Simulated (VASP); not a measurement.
Wanted: the native input for a VASP 6.6.1 run.

```yaml
Task: single point
Functional: PBE
Potentials_or_basis: VASP PAW PBE potentials, release 64 (Al, N)
Cutoff: 600 eV
k_mesh: 4 × 4 × 2
Occupations: gaussian, width 0.2 eV
Spin: no spin polarisation
Dipole_correction: no
Further_INCAR_settings: ALGO = Normal; EDIFF = 1e-06; NBANDS = 24
```

The structure of Al3N lies in POSCAR:

```
Al3N
1.0
    4.8431935286      0.0000000000      0.0000000000
   -2.4215967643      4.1943286312      0.0000000000
    0.0000000000      0.0000000000      8.9119764495
Al N
6 2
Direct
    0.3333333333      0.6666666667      0.1974647211
    0.3333333333      0.6666666667      0.8025352789
    0.6666666667      0.3333333333      0.8025352789
    0.6666666667      0.3333333333      0.1974647211
    0.3333333333      0.6666666667      0.5000000000
    0.6666666667      0.3333333333      0.5000000000
    0.3333333333      0.6666666667      0.0000000000
    0.6666666667      0.3333333333      0.0000000000
```

The cell was generated, and may not be a known phase.

One way to write it, as run:

INCAR

```
PREC = Accurate ; ENCUT = 600
EDIFF = 1E-6 ; ISMEAR = 0
SIGMA = 0.2 ; LREAL = False
LASPH = True ; NELM = 120
ALGO = Normal ; ISIF = 2
LWAVE = False ; LCHARG = False
GGA = PE ; NBANDS = 24
GGA_COMPAT = False
```

KPOINTS

```
Automatic mesh
0
Gamma
  4 4 2
```

Potentials or basis: VASP PAW PBE potentials, release 64 (Al, N).

Launch:

```sh
$ cat potpaw_PBE.64/Al/POTCAR potpaw_PBE.64/N/POTCAR > POTCAR
$ mpirun -np 1 vasp_std > vasp.out
```

It gave:

```yaml
Pressure: 0.2 GPa
Largest_force: 0.019 eV/Å
Band_gap_on_the_k_mesh: zero (bands 14 and 15 overlap by 0.35 eV)
```

Caveat: the k points lie up to 0.37 Å⁻¹ apart; semilocal functionals underestimate gaps, and a narrow one can read as zero.

Run time: 86 s on 1 thread of Intel Xeon 8481C, on a shared host, peak memory 0.33 GiB.
